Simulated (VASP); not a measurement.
Set up this calculation in VASP 6.6.1, as the native input.

```
Task                   : relaxation of cell and atoms
Functional             : PBE
Potentials or basis    : VASP PAW PBE potentials, release 64 (Sn_d)
Cutoff                 : 500 eV
k mesh                 : 6 × 6 × 4
Occupations            : gaussian, width 0.05 eV
Spin                   : no spin polarisation
Dipole correction      : no
Further INCAR settings : ALGO = Normal; EDIFF = 1e-07; IBRION = 2; EDIFFG = -0.03; NSW = 80; ISIF = 3
```

The structure of Sn lies in POSCAR:

```
Sn
1.0
    3.3693956289      0.0000000000      0.0000000000
   -1.6846978144      2.9179822100      0.0000000000
    0.0000000000      0.0000000000      5.5033461938
Sn
2
Direct
    0.3333333333      0.6666666667      0.7500000000
    0.6666666667      0.3333333333      0.2500000000
```

This isn't the form of Sn at room conditions, which is tetragonal (white tin).

These files were run (other wordings do the same):

INCAR

```
SYSTEM = Sn
  PREC = Accurate
  ENCUT = 500
  EDIFF = 1E-7
  ISMEAR = 0
  SIGMA = 0.05
  LREAL = .False.
  LASPH = .True.
  NELM = 120
  ALGO = Normal
  ISIF = 3
  LWAVE = .False.
  LCHARG = .False.
  GGA = PE
  IBRION = 2
  NSW = 80
  EDIFFG = -0.03
  GGA_COMPAT = .False.
  NELMIN = 4
```

KPOINTS

```
regular mesh
0
Gamma
  6 6 4
  0 0 0
```

Potentials or basis: VASP PAW PBE potentials, release 64 (Sn_d).

Launch:

```console
$ cat potpaw_PBE.64/Sn_d/POTCAR > POTCAR
$ mpirun -np 1 vasp_std > vasp.out
```

It gave:

| Quantity | Value |
| --- | --- |
| Relaxed volume | 27.46 Å³/atom |
| Relaxed cell | a = 3.383 Å, b = 3.383 Å, c = 5.542 Å, α = 90.00°, β = 90.00°, γ = 120.00° |
| Space group after relaxing (to 0.1 Å) | P6_3/mmc (No. 194) |
| Energy gained by relaxing | 0.9 meV/atom |
| Ionic steps | 2 |
| Pressure after relaxing | 0.0 GPa |
| Band gap on the k mesh | zero (bands 14 and 15 overlap by 7.66 eV) |

Caveat: spin-orbit coupling is left out, which moves the levels of the heavy elements.

It took 42 s on 1 thread of Intel Xeon 8481C, on a shared host, peak memory 0.18 GiB.
